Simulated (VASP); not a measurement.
Input of a VASP 6.6.1 run:

Contents of INCAR:

```
SYSTEM = SnTeS
PREC = Accurate ; ENCUT = 520
EDIFF = 1E-7 ; ISMEAR = -1
SIGMA = 0.02 ; LREAL = .False.
LASPH = .True. ; NELM = 60
ALGO = Normal ; ISIF = 2
LWAVE = .False. ; LCHARG = .True.
LDIPOL = .True. ; IDIPOL = 3
DIPOL = 0.5 0.5 0.282 ; GGA = PE
LELF = .True. ; LVHAR = .True.
LVACPOTAV = .True. ; NBANDS = 20
```

KPOINTS

```
regular mesh
0
Gamma
  6 6 1
  0 0 0
```

The input POSCAR:

```
SnTeS
1.0
    3.6571933888      0.0000000000      0.0000000000
   -1.8285966944      3.1672223813      0.0000000000
    0.0000000000      0.0000000000     31.9115321467
Sn S Te
1 1 1
Direct
    0.3333333333      0.6666666667      0.2908480568
    0.6666666667      0.3333333333      0.3383760047
    0.6666666667      0.3333333333      0.2168650538
```

Potentials or basis: VASP PAW PBE potentials, release 64 (Sn_d, S, Te).

Run with:

```console
$ cat potpaw_PBE.64/Sn_d/POTCAR potpaw_PBE.64/S/POTCAR potpaw_PBE.64/Te/POTCAR > POTCAR
$ mpirun -np 1 vasp_std > vasp.out
```

(1) Predict the work function of the upper face.

(2) Predict the band gap on the k mesh.

Results:

(1) 5.65 eV.

(2) zero (band 13 reaches -1.34 eV, above the bottom of band 14 at -3.11 eV).

Caveat: spin-orbit coupling is left out, which moves the levels of the heavy elements.

Timing: the PBE single point behind this (3 atoms in its input) needed 64 s (wall time) on one MPI rank of AMD EPYC 9R45 (Zen 5). The host was shared with other jobs, which can slow a run.
